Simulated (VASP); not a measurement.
# CdSe (P6_3mc) in VASP: single point with PBE

Aim: the single point of CdSe with PBE.

All numbers are computed with VASP 6.6.1; they aren't measurements. Logs are shortened: lines on timing, memory, paths and dates and some standing lists are left out, and cuts for length are marked.

**1. The cell of the first run**

It takes space group P6_3mc (No. 186, hexagonal). The conventional cell has a = 4.383 Å, b = 4.383 Å, c = 7.155 Å, α = 90.00°, β = 90.00°, γ = 120.00°. Within 3.5 Å of Cd (site symmetry 3m) lie 4 Se at 2.68 to 2.69 Å. Within 3.5 Å of Se (site symmetry 3m) lie 4 Cd at 2.68 to 2.69 Å.

**2. Single point, PBE**

INCAR

```
ALGO     = Normal         # electronic algorithm
EDIFF    = 1E-6           # SCF threshold, eV
ENCUT    = 500            # plane-wave cutoff, eV
GGA      = PE             # functional
GGA_COMPAT= False        
ISIF     = 2              # what is computed and relaxed
ISMEAR   = 0              # smearing method
LASPH    = True           # aspherical terms in the spheres
LCHARG   = False          # write CHGCAR
LREAL    = False          # projectors in reciprocal space
LWAVE    = False          # write WAVECAR
NBANDS   = 26             # bands
NELM     = 120            # most SCF steps
PREC     = Accurate       # precision mode
SIGMA    = 0.01           # smearing width, eV
```

KPOINTS

```
k-points
0
Gamma
  6 6 2
```

POSCAR

```
CdSe
1.0
    4.3828845635      0.0000000000      0.0000000000
   -2.1914422818      3.7956893739      0.0000000000
    0.0000000000      0.0000000000      7.1548855488
Cd Se
2 2
Direct
    0.6666666667      0.3333333333      0.5000640211
    0.3333333333      0.6666666667      1.0000640211
    0.6666666667      0.3333333333      0.8757959789
    0.3333333333      0.6666666667      0.3757959789
```

Potentials or basis: VASP PAW PBE potentials, release 64 (Cd, Se).

Command:

```console
$ cat potpaw_PBE.64/Cd/POTCAR potpaw_PBE.64/Se/POTCAR > POTCAR
$ mpirun -np 1 vasp_std > vasp.out
```

OUTCAR:

```text
EDIFF = 1E-6
   ENCUT = 500
   GGA = PE
   ISIF = 2
   ISMEAR = 0
   LASPH = True
   LREAL = False
   NELM = 120
   PREC = Accurate

 ion  position               nearest neighbor table
   1  0.667  0.333  0.500-   4 2.68   4 2.68   4 2.68   3 2.69
   2  0.333  0.667  0.000-   3 2.68   3 2.68   3 2.68   4 2.69
   3  0.667  0.333  0.876-   2 2.68   2 2.68   2 2.68   1 2.69
   4  0.333  0.667  0.376-   1 2.68   1 2.68   1 2.68   2 2.69

  LATTYP: Found a hexagonal cell.
 ALAT       =     4.3828845635
 C/A-ratio  =     1.6324604139

  Lattice vectors:

 A1 = (   4.3828845635,   0.0000000000,   0.0000000000)
 A2 = (  -2.1914422818,   3.7956893739,   0.0000000000)
 A3 = (   0.0000000000,   0.0000000000,   7.1548855488)

Analysis of symmetry for initial positions (statically):
=====================================================================
 Subroutine PRICEL returns:
 Original cell was already a primitive cell.

 Routine SETGRP: Setting up the symmetry group for a
 hexagonal supercell.

 Subroutine GETGRP returns: Found 12 space group operations
 (whereof  6 operations were pure point group operations)
 out of a pool of 24 trial point group operations.

The static configuration has the point symmetry C_3v.
 The point group associated with its full space group is C_6v.

Analysis of symmetry for dynamics (positions and initial velocities):
=====================================================================
 Subroutine PRICEL returns:
 Original cell was already a primitive cell.

 Routine SETGRP: Setting up the symmetry group for a
 hexagonal supercell.

 Subroutine GETGRP returns: Found 12 space group operations
 (whereof  6 operations were pure point group operations)
 out of a pool of 24 trial point group operations.

The dynamic configuration has the point symmetry C_3v.
 The point group associated with its full space group is C_6v.

 Subroutine INISYM returns: Found 12 space group operations
 (whereof  6 operations are pure point group operations),
 and found     1 'primitive' translations

----------------------------------------------------------------------------------------

                                     Primitive cell

  volume of cell :     119.0292
[... 77 lines left out ...]
   LNONCOLLINEAR =      F non collinear calculations
   LSORBIT =      F    spin-orbit coupling
   LASPH  =      T    aspherical Exc in radial PAW
   ENCUT  =  500.0 eV  36.75 Ry    6.06 a.u.   7.99  7.99 13.05*2*pi/ulx,y,z
   NELM   =    120;   NELMIN=  2; NELMDL= -5     # of ELM steps
   EDIFF  = 0.1E-05   stopping-criterion for ELM
   LREAL  =      F    real-space projection
   EDIFFG = 0.1E-04   stopping-criterion for IOM
   NSW    =      0    number of steps for IOM
   IBRION =     -1    ionic relax: 0-MD 1-quasi-New 2-CG
   NFREE  =      0    steps in history (QN), initial steepest desc. (CG)
   ISIF   =      2    stress and relaxation
   ISYM   =      2    0-nonsym 1-usesym 2-fastsym
   POTIM  = 0.5000    time-step for ionic-motion
   TEBEG  =    0.0;   TEEND  =   0.0 temperature during run
   PSTRESS=    0.0 pullay stress
   NELECT =      36.0000    total number of electrons
   NUPDOWN=      -1.0000    fix difference up-down
   EMIN   =  10.00;   EMAX   =-10.00  energy-range for DOS
   EFERMI =   0.00;   METHOD = LEGACY
   ISMEAR =     0;   SIGMA  =   0.01  broadening in eV -4-tet -1-fermi 0-gaus
   EFERMI_NEDOS =   21; number of points for ismear=-14 and -15
   IALGO  =     38    algorithm
   IMIX   =      4    mixing-type and parameters
     AMIX     =   0.40;   BMIX     =  1.00
     AMIX_MAG =   1.60;   BMIX_MAG =  1.00
  volume/ion in A,a.u.               =      29.76       200.81
  Fermi-wavevector in a.u.,A,eV,Ry     =   1.098899  2.076618 16.430117  1.207580
  Thomas-Fermi vector in A             =   2.235285
   LORBIT       =      0    0 simple, 1 ext, 2 COOP (PROOUT), +10 PAW based schemes
   GGA     = PE    functional components
   LHFCALC =     F    Hartree Fock is set to
   AEXX    =    0.0000 exact exchange contribution
   IVDW    =     0    specifies the selected vdW correction
   LEPSILON=     F    determine dielectric tensor
   LRPA    =     F    only Hartree local field effects (RPA)
 non-spin polarized calculation
 Gauss-broadening in eV      SIGMA  =   0.01
  energy-cutoff  :      500.00
  volume of cell :      119.03
 maximum number of plane-waves:      3042
 NGX is ok and might be reduce to    32

 number of electron      36.0000007 magnetization

 Free energy of the ion-electron system (eV)
  ---------------------------------------------------
  ext. energy  EPLUGINS =         0.00000000
  ---------------------------------------------------
  free energy    TOTEN  =       -10.98842565 eV

  energy without entropy =      -10.98842565  energy(sigma->0) =      -10.98842565

 E-fermi :   0.6198     XC(G=0):  -8.6254

 val. band max:        0.5167229008   @ k =   0.0000   0.0000   0.0000
 cond. band min:       1.0574424546   @ k =   0.0000   0.0000   0.0000
 fundamental gap:      0.5407195538
 Fermi energy:         0.6198121761

 k-point     1 :       0.0000    0.0000    0.0000
  band No.  band energies     occupation
      1     -11.7829      2.00000
      2     -11.4539      2.00000
      3      -7.2416      2.00000
      4      -7.2369      2.00000
      5      -7.2369      2.00000
      6      -7.1793      2.00000
[... 395 lines left out ...]
     25       9.1078      0.00000
     26       9.1123      0.00000

------------------------ aborting loop because EDIFF is reached ----------------------------------------

  FORCE on cell =-STRESS in cart. coord.  units (eV):
  Direction    XX          YY          ZZ          XY          YZ          ZX
  --------------------------------------------------------------------------------------
  -------------------------------------------------------------------------------------
  Total        0.1759841      0.1759841      0.1358016     -0.0000000     -0.0000000      0.0000000
  in kB        2.3688120      2.3688120      1.8279407     -0.0000000     -0.0000000      0.0000000
  external PRESSURE =       2.1885216 kB  Pullay stress =       0.0000000 kB

 VOLUME and BASIS-vectors are now :
 -----------------------------------------------------------------------------
  energy-cutoff  :      500.00
  volume of cell :      119.03
      direct lattice vectors                 reciprocal lattice vectors
     4.382884564  0.000000000  0.000000000     0.228160241  0.131728377  0.000000000
    -2.191442282  3.795689374  0.000000000     0.000000000  0.263456754  0.000000000
     0.000000000  0.000000000  7.154885549     0.000000000  0.000000000  0.139764640

 POSITION                                       TOTAL-FORCE (eV/Angst)
 -----------------------------------------------------------------------------------
      2.19144      1.26523      3.57790        -0.000000     -0.000000      0.004890
     -0.00000      2.53046      0.00046         0.000000      0.000000      0.004890
      2.19144      1.26523      6.26622         0.000000      0.000000     -0.004890
     -0.00000      2.53046      2.68878        -0.000000      0.000000     -0.004890
 -----------------------------------------------------------------------------------
    total drift:                               -0.000000     -0.000000      0.000226

  FREE ENERGIE OF THE ION-ELECTRON SYSTEM (eV)
  ---------------------------------------------------
  free  energy   TOTEN  =       -10.9884256493 eV

  energy  without entropy=      -10.9884256493  energy(sigma->0) =      -10.98842565
```

stdout:

```text
POSCAR found type information on POSCAR CdSe
 POSCAR found :  2 types and       4 ions
 scaLAPACK will be used
 LDA part: xc-table for (Slater+PW92), standard interpolation
 POSCAR, INCAR and KPOINTS ok, starting setup
 FFT: planning ... GRIDC
 FFT: planning ... GRID_SOFT
 FFT: planning ... GRID
 WAVECAR not read
 entering main loop
```

Wall time 35 s (1 thread of Intel Xeon 8481C, shared host); peak memory 0.23 GiB.

What came out:

| Property | Result |
| --- | --- |
| Free energy | -10.9884 eV |
| Pressure | 0.2 GPa |
| Largest force | 0.005 eV/Å |
| Band gap on the k mesh | 0.54 eV |

Forces on the atoms (eV/Å):
```
Cd   0.000  0.000  0.005
Cd   0.000  0.000  0.005
Se   0.000  0.000 -0.005
Se   0.000  0.000 -0.005
```

Levels at points of the mesh, in eV from the valence-band top:
| k point | band 15 | band 16 | band 17 | band 18 | band 19 | band 20 | band 21 | band 22 |
| --- | --- | --- | --- | --- | --- | --- | --- | --- |
| (0.00, 0.00, 0.00) | -0.69 | -0.04 | 0.00 | 0.00 | 0.54 | 2.14 | 5.85 | 5.85 |
| (0.50, 0.00, 0.00) | -2.42 | -1.68 | -1.20 | -0.68 | 3.09 | 3.33 | 4.78 | 5.94 |
| (0.00, 0.00, 0.50) | -0.36 | -0.36 | -0.36 | -0.36 | 2.26 | 2.26 | 5.76 | 5.76 |
| (0.50, 0.00, 0.50) | -1.24 | -1.24 | -1.22 | -1.22 | 2.90 | 2.90 | 4.83 | 4.83 |

Caveat: the k points lie up to 0.44 Å⁻¹ apart; semilocal functionals underestimate gaps, and a narrow one can read as zero.
